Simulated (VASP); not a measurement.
# Se (R-3m) in VASP: single point with PBEsol

Aim: the single point of Se with PBEsol.

Everything below comes from runs of VASP 6.6.1. Logs are shortened: lines on timing, memory, paths and dates and some standing lists are left out, and cuts for length are marked.

### Step 1. The cell of the first run

Symmetry: R-3m, No. 166, trigonal system. The conventional cell has a = 4.045 Å, b = 4.045 Å, c = 4.158 Å, α = 90.00°, β = 90.00°, γ = 120.00°. Se (site symmetry -3m) has 12 Se at 2.72 to 3.62 Å within 3.7 Å.

### Step 2. Single point, PBEsol (19.64 Å³/atom)

Contents of INCAR:

```
SYSTEM = Se
  ALGO = Normal
  EDIFF = 1E-6
  ENCUT = 500
  GGA = PS
  GGA_COMPAT = .False.
  ISIF = 2
  ISMEAR = 0
  LASPH = .True.
  LCHARG = .True.
  LELF = .True.
  LREAL = .False.
  LVHAR = .True.
  LWAVE = .False.
  NBANDS = 9
  NELM = 120
  PREC = Accurate
  SIGMA = 0.1
```

Contents of KPOINTS:

```
k-points
0
Gamma
  15 15 15
  0 0 0
```

Contents of POSCAR:

```
Se
1.0
    2.0226798190      1.1677947380      1.3858575700
   -2.0226798190      1.1677947380      1.3858575700
    0.0000000000     -2.3355894759      1.3858575701
Se
1
Direct
    0.0000000000      0.0000000000      0.0000000000
```

Potentials or basis: VASP PAW PBE potentials, release 64 (Se).

Launch:

```sh
> cat potpaw_PBE.64/Se/POTCAR > POTCAR
> mpirun -np 1 vasp_std > vasp.out
```

OUTCAR:

```text
SYSTEM = Se
   EDIFF = 1E-6
   ENCUT = 500
   GGA = PS
   ISIF = 2
   ISMEAR = 0
   LASPH = .True.
   LREAL = .False.
   NELM = 120
   PREC = Accurate

 ion  position               nearest neighbor table
   1  0.000  0.000  0.000-

  LATTYP: Found a trigonal (rhomboedric) cell.
 ALAT       =     2.7158017977
 COS(alpha) =    -0.1093999334

  Lattice vectors:

 A1 = (   2.0226798190,   1.1677947380,   1.3858575700)
 A2 = (  -2.0226798190,   1.1677947380,   1.3858575700)
 A3 = (   0.0000000000,  -2.3355894759,   1.3858575701)

Analysis of symmetry for initial positions (statically):
=====================================================================
 Subroutine PRICEL returns:
 Original cell was already a primitive cell.

 Routine SETGRP: Setting up the symmetry group for a
 trigonal (rhombohedral) supercell.

 Subroutine GETGRP returns: Found 12 space group operations
 (whereof 12 operations were pure point group operations)
 out of a pool of 12 trial point group operations.

The static configuration has the point symmetry D_3d.

Analysis of symmetry for dynamics (positions and initial velocities):
=====================================================================
 Subroutine PRICEL returns:
 Original cell was already a primitive cell.

 Routine SETGRP: Setting up the symmetry group for a
 trigonal (rhombohedral) supercell.

 Subroutine GETGRP returns: Found 12 space group operations
 (whereof 12 operations were pure point group operations)
 out of a pool of 12 trial point group operations.

The dynamic configuration has the point symmetry D_3d.

 Subroutine INISYM returns: Found 12 space group operations
 (whereof 12 operations are pure point group operations),
 and found     1 'primitive' translations

----------------------------------------------------------------------------------------

                                     Primitive cell

  volume of cell :      19.6410

  direct lattice vectors                    reciprocal lattice vectors
     2.022679819  1.167794738  1.385857570     0.247196811  0.142719145  0.240524958
    -2.022679819  1.167794738  1.385857570    -0.247196811  0.142719145  0.240524958
     0.000000000 -2.335589476  1.385857570     0.000000000 -0.285438290  0.240524958

  length of vectors
     2.715801798  2.715801798  2.715801798     0.373265687  0.373265687  0.373265687

  position of ions in fractional coordinates (direct lattice)
     0.000000000  0.000000000  0.000000000

  ion indices of the primitive-cell ions
   primitive index   ion index
                 1           1

----------------------------------------------------------------------------------------

 KPOINTS: k-points

Automatic generation of k-mesh.
 Grid dimensions read from file:
 generate k-points for:   15   15   15

 Generating k-lattice:

  Cartesian coordinates                     Fractional coordinates (reciprocal lattice)
     0.016479787  0.009514610  0.016034997     0.066666667  0.000000000  0.000000000
    -0.016479787  0.009514610  0.016034997     0.000000000  0.066666667  0.000000000
     0.000000000 -0.019029219  0.016034997    -0.000000000 -0.000000000  0.066666667

  Length of vectors
     0.024884379  0.024884379  0.024884379

  Shift w.r.t. Gamma in fractional coordinates (k-lattice)
     0.000000000  0.000000000  0.000000000

 Subroutine IBZKPT returns following result:
 ===========================================

 Found    344 irreducible k-points:

 Following reciprocal coordinates:
            Coordinates               Weight
  0.000000  0.000000  0.000000      1.000000
  0.066667  0.000000  0.000000      6.000000
  0.133333 -0.000000 -0.000000      6.000000
  0.200000 -0.000000  0.000000      6.000000
  0.266667 -0.000000 -0.000000      6.000000
  0.333333 -0.000000 -0.000000      6.000000
[... 16 lines left out ...]
  0.133333  0.133333 -0.000000      6.000000
  0.200000  0.133333 -0.000000     12.000000
 [... further k-points ...]
   k-points           NKPTS =    344   k-points in BZ     NKDIM =    344   number of bands    NBANDS=      9
   number of dos      NEDOS =    301   number of ions     NIONS =      1
   total plane-waves  NPLWV =   8000
   dimension x,y,z NGX =    20 NGY =   20 NGZ =   20
   dimension x,y,z NGXF=    40 NGYF=   40 NGZF=   40
   ions per type =               1
   NGX,Y,Z   is equivalent  to a cutoff of  12.24, 12.24, 12.24 a.u.
   NGXF,Y,Z  is equivalent  to a cutoff of  24.49, 24.49, 24.49 a.u.
 SYSTEM =  Se
   PREC   = accura    normal or accurate (medium, high low for compatibility)
   ISTART =      0    job   : 0-new  1-cont  2-samecut
   ICHARG =      2    charge: 1-file 2-atom 10-const
   ISPIN  =      1    spin polarized calculation?
   LNONCOLLINEAR =      F non collinear calculations
   LSORBIT =      F    spin-orbit coupling
   LASPH  =      T    aspherical Exc in radial PAW
   ENCUT  =  500.0 eV  36.75 Ry    6.06 a.u.   4.95  4.95  4.95*2*pi/ulx,y,z
   NELM   =    120;   NELMIN=  2; NELMDL= -5     # of ELM steps
   EDIFF  = 0.1E-05   stopping-criterion for ELM
   LREAL  =      F    real-space projection
   EDIFFG = 0.1E-04   stopping-criterion for IOM
   NSW    =      0    number of steps for IOM
   IBRION =     -1    ionic relax: 0-MD 1-quasi-New 2-CG
   NFREE  =      0    steps in history (QN), initial steepest desc. (CG)
   ISIF   =      2    stress and relaxation
   ISYM   =      2    0-nonsym 1-usesym 2-fastsym
   POTIM  = 0.5000    time-step for ionic-motion
   TEBEG  =    0.0;   TEEND  =   0.0 temperature during run
   PSTRESS=    0.0 pullay stress
   NELECT =       6.0000    total number of electrons
   NUPDOWN=      -1.0000    fix difference up-down
   EMIN   =  10.00;   EMAX   =-10.00  energy-range for DOS
   EFERMI =   0.00;   METHOD = LEGACY
   ISMEAR =     0;   SIGMA  =   0.10  broadening in eV -4-tet -1-fermi 0-gaus
   EFERMI_NEDOS =   21; number of points for ismear=-14 and -15
   IALGO  =     38    algorithm
   IMIX   =      4    mixing-type and parameters
     AMIX     =   0.40;   BMIX     =  1.00
     AMIX_MAG =   1.60;   BMIX_MAG =  1.00
  volume/ion in A,a.u.               =      19.64       132.54
  Fermi-wavevector in a.u.,A,eV,Ry     =   1.102565  2.083545 16.539907  1.215649
  Thomas-Fermi vector in A             =   2.239009
   LORBIT       =      0    0 simple, 1 ext, 2 COOP (PROOUT), +10 PAW based schemes
   GGA     = PS    functional components
   LHFCALC =     F    Hartree Fock is set to
   AEXX    =    0.0000 exact exchange contribution
   IVDW    =     0    specifies the selected vdW correction
   LEPSILON=     F    determine dielectric tensor
   LRPA    =     F    only Hartree local field effects (RPA)
 non-spin polarized calculation
 Gauss-broadening in eV      SIGMA  =   0.10
  energy-cutoff  :      500.00
  volume of cell :       19.64
 maximum number of plane-waves:       517
   NGX =  9   NGY =  9   NGZ =  9

 number of electron       5.9999997 magnetization

 Free energy of the ion-electron system (eV)
  ---------------------------------------------------
  ext. energy  EPLUGINS =         0.00000000
  ---------------------------------------------------
  free energy    TOTEN  =        -3.71329500 eV

  energy without entropy =       -3.71169771  energy(sigma->0) =       -3.71249635

 E-fermi :   6.2099     XC(G=0): -10.7336

 val. band max:        6.1804675391   @ k =  -0.2667   0.4000   0.2000
 cond. band min:       6.2115222951   @ k =  -0.2000   0.2667   0.2000
 fundamental gap:      0.0310547560
 Fermi energy:         6.2099206907

 k-point     1 :       0.0000    0.0000    0.0000
  band No.  band energies     occupation
      1     -10.9903      2.00000
      2       7.4707      0.00000
      3       8.4341      0.00000
      4       8.4341      0.00000
      5      14.1482      0.00000
      6      14.1482      0.00000
      7      14.9788      0.00000
      8      28.1218      0.00000
      9      28.1622      0.00000

 k-point     2 :       0.0667    0.0000    0.0000
  band No.  band energies     occupation
      1     -10.9142      2.00000
      2       7.0228      0.00000
      3       8.0512      0.00000
      4       8.4800      0.00000
      5      14.2263      0.00000
      6      14.6502      0.00000
      7      15.5798      0.00000
      8      26.2238      0.00000
      9      26.6338      0.00000

 k-point     3 :       0.1333   -0.0000   -0.0000
  band No.  band energies     occupation
      1     -10.6886      2.00000
      2       5.4132      2.00000
      3       8.0197      0.00000
      4       8.6146      0.00000
      5      14.4519      0.00000
      6      15.0634      0.00000
      7      17.5690      0.00000
      8      24.4972      0.00000
      9      24.9317      0.00000

 k-point     4 :       0.2000   -0.0000    0.0000
  band No.  band energies     occupation
      1     -10.3235      2.00000
      2       3.5319      2.00000
      3       8.1995      0.00000
      4       8.8272      0.00000
      5      14.7959      0.00000
      6      15.5472      0.00000
      7      19.6825      0.00000
      8      23.3481      0.00000
      9      23.4143      0.00000

 k-point     5 :       0.2667   -0.0000   -0.0000
  band No.  band energies     occupation
      1      -9.8403      2.00000
      2       1.7384      2.00000
      3       8.4545      0.00000
      4       9.0972      0.00000
      5      15.1974      0.00000
      6      16.1580      0.00000
      7      20.2338      0.00000
      8      22.2184      0.00000
      9      23.9400      0.00000

 k-point     6 :       0.3333   -0.0000   -0.0000
  band No.  band energies     occupation
      1      -9.2832      2.00000
      2       0.1648      2.00000
      3       8.7333      0.00000
      4       9.3886      0.00000
      5      15.5538      0.00000
      6      16.8047      0.00000
      7      19.6605      0.00000
      8      21.4799      0.00000
      9      24.4841      0.00000
[... 169 lines left out ...]
 k-point    21 :      -0.1333    0.0667    0.0000
  band No.  band energies     occupation
      1     -10.6423      2.00000
      2       5.6401      2.00000
      3       7.6806      0.00000
      4       8.4818      0.00000
      5      14.6831      0.00000
      6      15.4513      0.00000
      7      17.3284      0.00000
      8      22.8106      0.00000
      9      24.7073      0.00000

 k-point    22 :      -0.0667    0.0667    0.0000
  band No.  band energies     occupation
      1     -10.8532      2.00000
      2       6.9862      0.00000
      3       7.7520      0.00000
      4       8.3560      0.00000
      5      14.4565      0.00000
      6      15.0995      0.00000
      7      15.6441      0.00000
      8      24.4926      0.00000
      9      26.1720      0.00000

 k-point    23 :       0.1333    0.1333   -0.0000
  band No.  band energies     occupation
      1     -10.3298      2.00000
      2       5.1726      2.00000
      3       5.5022      2.00000
      4       8.4786      0.00000
      5      15.2072      0.00000
      6      18.2335      0.00000
      7      18.3536      0.00000
      8      24.8840      0.00000
      9      25.2230      0.00000

 k-point    24 :       0.2000    0.1333   -0.0000
  band No.  band energies     occupation
      1      -9.9404      2.00000
      2       3.4496      2.00000
      3       5.4912      2.00000
      4       8.6705      0.00000
      5      15.6467      0.00000
      6      18.6921      0.00000
      7      20.4851      0.00000
      8      23.6162      0.00000
      9      24.8409      0.00000

 [... further k-points ...]

------------------------ aborting loop because EDIFF is reached ----------------------------------------

  FORCE on cell =-STRESS in cart. coord.  units (eV):
  Direction    XX          YY          ZZ          XY          YZ          ZX
  --------------------------------------------------------------------------------------
  -------------------------------------------------------------------------------------
  Total        0.9341219      0.9341219      0.9183663      0.0000000     -0.0000000      0.0000000
  in kB       76.1992424     76.1992424     74.9140014      0.0000000     -0.0000000      0.0000000
  external PRESSURE =      75.7708287 kB  Pullay stress =       0.0000000 kB

 VOLUME and BASIS-vectors are now :
 -----------------------------------------------------------------------------
  energy-cutoff  :      500.00
  volume of cell :       19.64
      direct lattice vectors                 reciprocal lattice vectors
     2.022679819  1.167794738  1.385857570     0.247196811  0.142719145  0.240524958
    -2.022679819  1.167794738  1.385857570    -0.247196811  0.142719145  0.240524958
     0.000000000 -2.335589476  1.385857570     0.000000000 -0.285438290  0.240524958

 POSITION                                       TOTAL-FORCE (eV/Angst)
 -----------------------------------------------------------------------------------
      0.00000      0.00000      0.00000        -0.000000      0.000000      0.000000
 -----------------------------------------------------------------------------------
    total drift:                               -0.000000     -0.000000      0.000000

  FREE ENERGIE OF THE ION-ELECTRON SYSTEM (eV)
  ---------------------------------------------------
  free  energy   TOTEN  =        -3.7132949972 eV

  energy  without entropy=       -3.7116977076  energy(sigma->0) =       -3.71249635
```

Run time: 23 s. Hardware: 1 thread of Intel Xeon 8481C, shared host; peak memory 0.16 GiB.

What came out:

* Free energy: -3.7133 eV
* Pressure: 7.6 GPa
* Band gap on the k mesh: zero (bands 3 and 4 overlap by 5.95 eV)

Stress tensor (GPa, compression positive):
```
7.62 0.00 0.00
0.00 7.62 0.00
0.00 0.00 7.49
```

Caveat: the cell stands under pressure; the PAW data sets were made with another functional, which shifts forces and pressure a little.

The gap in the log of VASP goes by the Fermi energy; the results here count the filled bands.